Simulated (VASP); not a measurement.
# Mg3O2 (P4mm) in VASP: relaxation of cell and atoms with PBE

Aim: the relaxation of cell and atoms of Mg3O2 with PBE.

Program: VASP 6.6.1. These are calculated values, not measurements. Logs are shortened: lines on timing, memory, paths and dates and some standing lists are left out, and cuts for length are marked.

## (1) The cell of the first run

It takes space group P4mm (No. 99, tetragonal). The conventional cell has a = 3.973 Å, b = 3.973 Å, c = 4.233 Å, α = 90.00°, β = 90.00°, γ = 90.00°. Within 2.7 Å of Mg (site symmetry 2mm) lie 2 O at 2.05 to 2.18 Å and 2 Mg at 2.34 Å. Mg (site symmetry 4mm) has 4 O at 2.20 Å and 4 Mg at 2.34 Å within 2.9 Å. Within 2.7 Å of O (site symmetry 2mm) lie 4 Mg at 2.05 to 2.20 Å.

The cell was generated, and may not be a known phase.

## (2) Relaxation of cell and atoms, PBE

File INCAR:

```
SYSTEM = Mg3O2
PREC = Accurate ; ENCUT = 600
EDIFF = 1E-7 ; ISMEAR = 0
SIGMA = 0.2 ; LREAL = .False.
LASPH = .True. ; NELM = 120
ALGO = Normal ; ISIF = 3
LWAVE = .False. ; LCHARG = .False.
GGA = PE ; IBRION = 2
NSW = 36 ; EDIFFG = -0.08
GGA_COMPAT = .False. ; NELMIN = 4
```

File KPOINTS:

```
Automatic mesh
0
Gamma
  4 4 4
  0 0 0
```

File POSCAR:

```
Mg3O2
1.0
    3.9725742300      0.0000000000      0.0000000000
    0.0000000000      3.9725742300      0.0000000000
    0.0000000000      0.0000000000      4.2333179400
Mg O
3 2
Direct
    0.0000000000      0.5000000000      0.7133309000
    0.5000000000      0.0000000000      0.7133309000
    0.5000000000      0.5000000000      0.4212178600
    0.0000000000      0.5000000000      0.1973285400
    0.5000000000      0.0000000000      0.1973285400
```

Potentials or basis: VASP PAW PBE potentials, release 64 (Mg, O).

Started as:

```
cat potpaw_PBE.64/Mg/POTCAR potpaw_PBE.64/O/POTCAR > POTCAR
mpirun -np 1 vasp_std > vasp.out
```

OUTCAR:

```text
SYSTEM = Mg3O2
   PREC = Accurate
   ENCUT = 600
   EDIFF = 1E-7
   ISMEAR = 0
   LREAL = .False.
   LASPH = .True.
   NELM = 120
   ISIF = 3
   GGA = PE
   IBRION = 2
   NSW = 36
   EDIFFG = -0.08
   NELMIN = 4

 ion  position               nearest neighbor table
   1  0.000  0.500  0.713-   4 2.05   4 2.18   3 2.34   3 2.34   2 2.81   2 2.81   2 2.81   2 2.81
                             3 3.60   3 3.60
   2  0.500  0.000  0.713-   5 2.05   5 2.18   3 2.34   3 2.34   1 2.81   1 2.81   1 2.81   1 2.81
                             3 3.60   3 3.60
   3  0.500  0.500  0.421-   4 2.20   5 2.20   5 2.20   4 2.20   2 2.34   1 2.34   1 2.34   2 2.34
                             2 3.60   1 3.60   2 3.60   1 3.60
   4  0.000  0.500  0.197-   1 2.05   1 2.18   3 2.20   3 2.20
   5  0.500  0.000  0.197-   2 2.05   2 2.18   3 2.20   3 2.20

  LATTYP: Found a simple tetragonal cell.
 ALAT       =     3.9725742300
 C/A-ratio  =     1.0656359567

  Lattice vectors:

 A1 = (   3.9725742300,   0.0000000000,   0.0000000000)
 A2 = (   0.0000000000,   3.9725742300,   0.0000000000)
 A3 = (   0.0000000000,   0.0000000000,   4.2333179400)

Analysis of symmetry for initial positions (statically):
=====================================================================
 Subroutine PRICEL returns:
 Original cell was already a primitive cell.

 Routine SETGRP: Setting up the symmetry group for a
 simple tetragonal supercell.

 Subroutine GETGRP returns: Found  8 space group operations
 (whereof  8 operations were pure point group operations)
 out of a pool of 16 trial point group operations.

The static configuration has the point symmetry C_4v.

Analysis of symmetry for dynamics (positions and initial velocities):
=====================================================================
 Subroutine PRICEL returns:
 Original cell was already a primitive cell.

 Routine SETGRP: Setting up the symmetry group for a
 simple tetragonal supercell.

 Subroutine GETGRP returns: Found  8 space group operations
 (whereof  8 operations were pure point group operations)
 out of a pool of 16 trial point group operations.

The dynamic configuration has the point symmetry C_4v.

 Subroutine INISYM returns: Found  8 space group operations
 (whereof  8 operations are pure point group operations),
 and found     1 'primitive' translations

----------------------------------------------------------------------------------------

                                     Primitive cell

  volume of cell :      66.8075

  direct lattice vectors                    reciprocal lattice vectors
     3.972574230  0.000000000  0.000000000     0.251725944  0.000000000  0.000000000
     0.000000000  3.972574230  0.000000000     0.000000000  0.251725944  0.000000000
     0.000000000  0.000000000  4.233317940     0.000000000  0.000000000  0.236221331

  length of vectors
     3.972574230  3.972574230  4.233317940     0.251725944  0.251725944  0.236221331

  position of ions in fractional coordinates (direct lattice)
     0.000000000  0.500000000  0.713330900
     0.500000000  0.000000000  0.713330900
     0.500000000  0.500000000  0.421217860
     0.000000000  0.500000000  0.197328540
     0.500000000  0.000000000  0.197328540

  ion indices of the primitive-cell ions
   primitive index   ion index
                 1           1
                 2           2
                 3           3
                 4           4
                 5           5

----------------------------------------------------------------------------------------

 KPOINTS: Automatic mesh

Automatic generation of k-mesh.
 Grid dimensions read from file:
 generate k-points for:    4    4    4

 Generating k-lattice:

  Cartesian coordinates                     Fractional coordinates (reciprocal lattice)
     0.062931486  0.000000000  0.000000000     0.250000000  0.000000000  0.000000000
     0.000000000  0.062931486  0.000000000     0.000000000  0.250000000  0.000000000
     0.000000000  0.000000000  0.059055333     0.000000000  0.000000000  0.250000000

  Length of vectors
     0.062931486  0.062931486  0.059055333

  Shift w.r.t. Gamma in fractional coordinates (k-lattice)
     0.000000000  0.000000000  0.000000000

 Subroutine IBZKPT returns following result:
 ===========================================

 Found     18 irreducible k-points:

 Following reciprocal coordinates:
            Coordinates               Weight
  0.000000  0.000000  0.000000      1.000000
  0.250000  0.000000  0.000000      4.000000
  0.500000  0.000000  0.000000      2.000000
  0.250000  0.250000  0.000000      4.000000
  0.500000  0.250000  0.000000      4.000000
  0.500000  0.500000  0.000000      1.000000
[... 10 lines left out ...]
  0.500000  0.250000  0.500000      4.000000
  0.500000  0.500000  0.500000      1.000000
   k-points           NKPTS =     18   k-points in BZ     NKDIM =     18   number of bands    NBANDS=     13
   number of dos      NEDOS =    301   number of ions     NIONS =      5
   total plane-waves  NPLWV =  36864
   dimension x,y,z NGX =    32 NGY =   32 NGZ =   36
   dimension x,y,z NGXF=    64 NGYF=   64 NGZF=   72
   ions per type =               3   2
   NGX,Y,Z   is equivalent  to a cutoff of  13.39, 13.39, 14.14 a.u.
   NGXF,Y,Z  is equivalent  to a cutoff of  26.78, 26.78, 28.28 a.u.
 SYSTEM =  Mg3O2
   PREC   = accura    normal or accurate (medium, high low for compatibility)
   ISTART =      0    job   : 0-new  1-cont  2-samecut
   ICHARG =      2    charge: 1-file 2-atom 10-const
   ISPIN  =      1    spin polarized calculation?
   LNONCOLLINEAR =      F non collinear calculations
   LSORBIT =      F    spin-orbit coupling
   LASPH  =      T    aspherical Exc in radial PAW
   ENCUT  =  600.0 eV  44.10 Ry    6.64 a.u.   7.93  7.93  8.45*2*pi/ulx,y,z
   NELM   =    120;   NELMIN=  4; NELMDL= -5     # of ELM steps
   EDIFF  = 0.1E-06   stopping-criterion for ELM
   LREAL  =      F    real-space projection
   EDIFFG = -.8E-01   stopping-criterion for IOM
   NSW    =     36    number of steps for IOM
   IBRION =      2    ionic relax: 0-MD 1-quasi-New 2-CG
   NFREE  =      1    steps in history (QN), initial steepest desc. (CG)
   ISIF   =      3    stress and relaxation
   ISYM   =      2    0-nonsym 1-usesym 2-fastsym
   POTIM  = 0.5000    time-step for ionic-motion
   TEBEG  =    0.0;   TEEND  =   0.0 temperature during run
   PSTRESS=    0.0 pullay stress
   NELECT =      18.0000    total number of electrons
   NUPDOWN=      -1.0000    fix difference up-down
   EMIN   =  10.00;   EMAX   =-10.00  energy-range for DOS
   EFERMI =   0.00;   METHOD = LEGACY
   ISMEAR =     0;   SIGMA  =   0.20  broadening in eV -4-tet -1-fermi 0-gaus
   EFERMI_NEDOS =   21; number of points for ismear=-14 and -15
   IALGO  =     38    algorithm
   IMIX   =      4    mixing-type and parameters
     AMIX     =   0.40;   BMIX     =  1.00
     AMIX_MAG =   1.60;   BMIX_MAG =  1.00
  volume/ion in A,a.u.               =      13.36        90.17
  Fermi-wavevector in a.u.,A,eV,Ry     =   1.057363  1.998126 15.211532  1.118016
  Thomas-Fermi vector in A             =   2.192633
   LORBIT       =      0    0 simple, 1 ext, 2 COOP (PROOUT), +10 PAW based schemes
   GGA     = PE    functional components
   LHFCALC =     F    Hartree Fock is set to
   AEXX    =    0.0000 exact exchange contribution
   IVDW    =     0    specifies the selected vdW correction
   LEPSILON=     F    determine dielectric tensor
   LRPA    =     F    only Hartree local field effects (RPA)
 conjugate gradient relaxation of ions
 non-spin polarized calculation
 Gauss-broadening in eV      SIGMA  =   0.20
  energy-cutoff  :      600.00
  volume of cell :       66.81
 maximum number of plane-waves:      2256
 NGX is ok and might be reduce to    32

--------------------------------------- Ionic step        1  -------------------------------------------

 number of electron      17.9999994 magnetization

 Free energy of the ion-electron system (eV)
  ---------------------------------------------------
  ext. energy  EPLUGINS =         0.00000000
  ---------------------------------------------------
  free energy    TOTEN  =       -16.42156525 eV

  energy without entropy =      -16.39149066  energy(sigma->0) =      -16.40652796

------------------------ aborting loop because EDIFF is reached ----------------------------------------

  FORCE on cell =-STRESS in cart. coord.  units (eV):
  Direction    XX          YY          ZZ          XY          YZ          ZX
  --------------------------------------------------------------------------------------
  -------------------------------------------------------------------------------------
  Total       12.6541483     12.6541483     -7.3827075      0.0000000      0.0000000      0.0000000
  in kB      303.4719624    303.4719624   -177.0521950      0.0000000      0.0000000      0.0000000
  external PRESSURE =     143.2972433 kB  Pullay stress =       0.0000000 kB
[... 98 lines left out ...]
  FREE ENERGIE OF THE ION-ELECTRON SYSTEM (eV)
  ---------------------------------------------------
  free  energy   TOTEN  =       -21.3085744888 eV

  energy  without entropy=      -21.3025809668  energy(sigma->0) =      -21.30557773

[... ionic steps 4 to 8 ...]

--------------------------------------- Ionic step        9  -------------------------------------------

 number of electron      18.0000016 magnetization

------------------------ aborting loop because EDIFF is reached ----------------------------------------

  FORCE on cell =-STRESS in cart. coord.  units (eV):
  Direction    XX          YY          ZZ          XY          YZ          ZX
  --------------------------------------------------------------------------------------
  -------------------------------------------------------------------------------------
  Total       -0.2144674     -0.2144674      0.6841717      0.0000000      0.0000000      0.0000000
  in kB       -4.3290707     -4.3290707     13.8101548      0.0000000      0.0000000      0.0000000
  external PRESSURE =       1.7173378 kB  Pullay stress =       0.0000000 kB
[... 63 lines left out ...]
  energy  without entropy=      -21.7096123263  energy(sigma->0) =      -21.71262752

--------------------------------------- Ionic step       11  -------------------------------------------

 number of electron      18.0000016 magnetization

 Free energy of the ion-electron system (eV)
  ---------------------------------------------------
  ext. energy  EPLUGINS =         0.00000000
  ---------------------------------------------------
  free energy    TOTEN  =       -21.71995931 eV

  energy without entropy =      -21.71391151  energy(sigma->0) =      -21.71693541

 E-fermi :   2.8670     XC(G=0):  -8.8330

 val. band max:        2.4174652640   @ k =   0.0000   0.0000   0.5000
 cond. band min:       2.9179945710   @ k =   0.5000   0.0000   0.0000
 fundamental gap:      0.5005293069
 Fermi energy:         2.8670084373

 k-point     1 :       0.0000    0.0000    0.0000
  band No.  band energies     occupation
      1     -15.4184      2.00000
      2     -14.9420      2.00000
      3      -1.7377      2.00000
      4      -1.7377      2.00000
      5      -1.6313      2.00000
      6      -0.9382      2.00000
      7      -0.8497      2.00000
      8       0.3410      2.00000
      9       0.3410      2.00000
     10       4.7854      0.00000
     11       6.7442      0.00000
     12       6.7442      0.00000
     13       9.5235      0.00000
[... 302 lines left out ...]
  FREE ENERGIE OF THE ION-ELECTRON SYSTEM (eV)
  ---------------------------------------------------
  free  energy   TOTEN  =       -21.7199593105 eV

  energy  without entropy=      -21.7139115149  energy(sigma->0) =      -21.71693541

 reached required accuracy - stopping structural energy minimisation
```

Run time: 3.3 min. Hardware: 1 thread of Intel Xeon (Emerald Rapids), shared host; peak memory 0.2 GiB.

Results:

```
Free energy                           : -21.7200 eV
Relaxed volume                        : 15.83 Å³/atom
Relaxed cell                          : a = 4.537 Å, b = 4.537 Å, c = 3.846 Å, α = 90.00°, β = 90.00°, γ = 90.00°
Space group after relaxing (to 0.1 Å) : P4/mmm (No. 123)
Energy gained by relaxing             : 1059.7 meV/atom
Ionic steps                           : 11
Pressure after relaxing               : -0.4 GPa
Largest force after relaxing          : 0.021 eV/Å
Band gap on the k mesh                : zero (bands 9 and 10 overlap by 0.27 eV)
```

Forces on the atoms (eV/Å):
```
Mg   0.000  0.000 -0.021
Mg   0.000  0.000 -0.021
Mg   0.000  0.000  0.019
O    0.000  0.000  0.012
O    0.000  0.000  0.012
```

Step by step:
```
step  energy change (eV)  largest force (eV/Å)  pressure (GPa)  volume (Å³)
   1              0.0000                9.4338           14.33        66.81
   2             -4.7357                2.2584            0.33        78.13
   3             -4.8870                2.9648            0.96        82.64
   4             -4.9258                2.6256            0.45        81.31
   5             -5.0382                1.9189           -2.36        83.96
   6             -5.2492                0.4905           -2.67        82.73
   7             -5.2780                0.3733            0.53        79.79
   8             -5.2795                0.3324           -0.09        80.31
   9             -5.2940                0.1603            0.17        79.37
  10             -5.2941                0.1870            0.20        79.30
  11             -5.2984                0.0213           -0.42        79.17
```

Final structure:
```xyz
5
Lattice="4.5374 0.0000 0.0000 0.0000 4.5374 0.0000 0.0000 0.0000 3.8456" Properties=species:S:1:pos:R:3 pbc="T T T"
Mg    4.5374    2.2687    2.8794
Mg    2.2687    0.0000    2.8794
Mg    2.2687    2.2687    0.9536
O     0.0000    2.2687    0.9557
O     2.2687    0.0000    0.9557
```

Caveat: the k points lie up to 0.41 Å⁻¹ apart in the final cell; the volume moved by over 15 % at a fixed basis, so the end points are rough; semilocal functionals underestimate gaps, and a narrow one can read as zero.

The gap in the log of VASP goes by the Fermi energy; the results here count the filled bands.